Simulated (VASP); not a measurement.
Input of a VASP 6.6.1 run:

INCAR

```
SYSTEM = InSe2
ALGO = Normal
EDIFF = 1E-6
ENCUT = 520
GGA = PS
ISIF = 2
ISMEAR = 0
LASPH = .True.
LCHARG = .True.
LELF = .True.
LREAL = .False.
LVHAR = .True.
LWAVE = .False.
NBANDS = 34
NELM = 80
PREC = Accurate
SIGMA = 0.1
```

The input KPOINTS:

```
k-points
0
Gamma
  8 8 4
  0 0 0
```

POSCAR

```
InSe2
1.0
    3.9270757533     -0.0518420432      0.0414956638
   -0.0518420432      3.8601552368      0.0138576913
    0.1025565645      0.0342492945      9.6935395270
In Se
2 4
Direct
    0.0207369997      0.5039957392      0.7064070105
    0.5041949102      0.0298992359      0.2829245330
   -0.0061395236      0.5209272203      0.3768776956
    0.4822992083      0.0548078754      0.6293459235
   -0.0215138425     -0.0364804405      0.0043115832
    0.4989402611      0.4646776662     -0.0147760375
```

Potentials or basis: VASP PAW PBE potentials, release 64 (In_d, Se).

Run with:

```console
$ cat potpaw_PBE.64/In_d/POTCAR potpaw_PBE.64/Se/POTCAR > POTCAR
$ mpirun -np 1 vasp_std > vasp.out
```

Predict the pressure.

-3.2 GPa.

Predict the band gap on the k mesh.

zero (bands 25 and 26 overlap by 1.74 eV).

Stress tensor (GPa, compression positive):
```
-4.39  0.50 -0.25
 0.50 -2.83  0.35
-0.25  0.35 -2.46
```

Caveat: the cell stands under tension; the PAW data sets were made with another functional, which shifts forces and pressure a little; spin-orbit coupling is left out, which moves the levels of the heavy elements.

The PBEsol single point behind this (6 atoms in its input) took 5 min of wall time on one MPI rank of Intel Xeon 6975P-C (Granite Rapids). The host was shared, so the time is rough.
